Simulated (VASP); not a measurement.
Input of a VASP 6.6.1 run:

The input INCAR:

```
SYSTEM = ZnS
PREC = Accurate
ENCUT = 600
EDIFF = 1E-7
ISMEAR = 0
SIGMA = 0.02
LREAL = Auto
LASPH = .TRUE.
NELM = 60
ALGO = Normal
ISIF = 4
LWAVE = .FALSE.
LCHARG = .FALSE.
GGA = PE
IBRION = 2
NSW = 50
EDIFFG = -0.01
LUSENCCL = .FALSE.
```

The input KPOINTS:

```
regular mesh
0
G
  12 12 1
  0 0 0
```

POSCAR

```
ZnS
1.0
    3.7291889667      0.0000000000      0.0000000000
   -1.8645944834      3.2295723807      0.0000000000
    0.0000000000      0.0000000000     30.4757448814
Zn S
10 10
Direct
    0.0000000000      0.0000000000      0.5999058425
    0.6666666667      0.3333333333      0.2001072080
    0.6666666667      0.3333333333      0.7999338790
    0.3333333333      0.6666666667      0.6998481914
    0.0000000000      0.0000000000      0.3000572848
    0.0000000000      0.0000000000      0.0000852886
    0.3333333333      0.6666666667      0.9000222922
    0.6666666667      0.3333333333      0.4999563038
    0.3333333333      0.6666666667      0.1001806748
    0.3333333333      0.6666666667      0.4000067563
    0.0000000000      0.0000000000      0.0751691226
    0.0000000000      0.0000000000      0.6748624281
    0.3333333333      0.6666666667      0.9749607642
    0.3333333333      0.6666666667      0.4749645709
    0.6666666667      0.3333333333      0.5749143706
    0.3333333333      0.6666666667      0.7748056180
    0.6666666667      0.3333333333      0.2750663361
    0.3333333333      0.6666666667      0.1751194241
    0.0000000000      0.0000000000      0.3750148818
    0.6666666667      0.3333333333      0.8750177322
```

Potentials or basis: VASP PAW PBE potentials, release 64 (Zn, S).

The run is started by

```bash
$ cat potpaw_PBE.64/Zn/POTCAR potpaw_PBE.64/S/POTCAR > POTCAR
$ mpirun -np 1 vasp_std > vasp.out
```

Q: Estimate the band gap on the k mesh.

A: 2.45 eV.

Final structure:
```xyz
20
Lattice="3.7292 0.0000 0.0000 -1.8646 3.2296 0.0000 0.0000 0.0000 30.4760" Properties=species:S:1:pos:R:3 pbc="T T T"
Zn   -1.8646    3.2296   18.2829
Zn    1.8646    1.0765    6.0983
Zn    1.8646    1.0765   24.3792
Zn    0.0000    2.1530   21.3288
Zn   -1.8646    3.2296    9.1444
Zn    3.7292    0.0000    0.0025
Zn    0.0000    2.1530   27.4296
Zn    1.8646    1.0765   15.2367
Zn    0.0000    2.1530    3.0535
Zn    0.0000    2.1530   12.1905
S     3.7292    0.0000    2.2905
S     0.0000    0.0000   20.5673
S     0.0000    2.1530   29.7125
S     0.0000    2.1530   14.4751
S     1.8646    1.0765   17.5211
S     0.0000    2.1530   23.6127
S     1.8646    1.0765    8.3828
S     0.0000    2.1530    5.3367
S     0.0000    0.0000   11.4290
S     1.8646    1.0765   26.6668
```

A k mesh can miss the band edges.

Cost: the PBE cell relaxation behind this (20 atoms in its input) took 11 min of wall time on one NVIDIA H100 GPU, with one MPI rank of AMD EPYC 7R13 (Zen 3). The host and GPU were shared, so the time is rough.
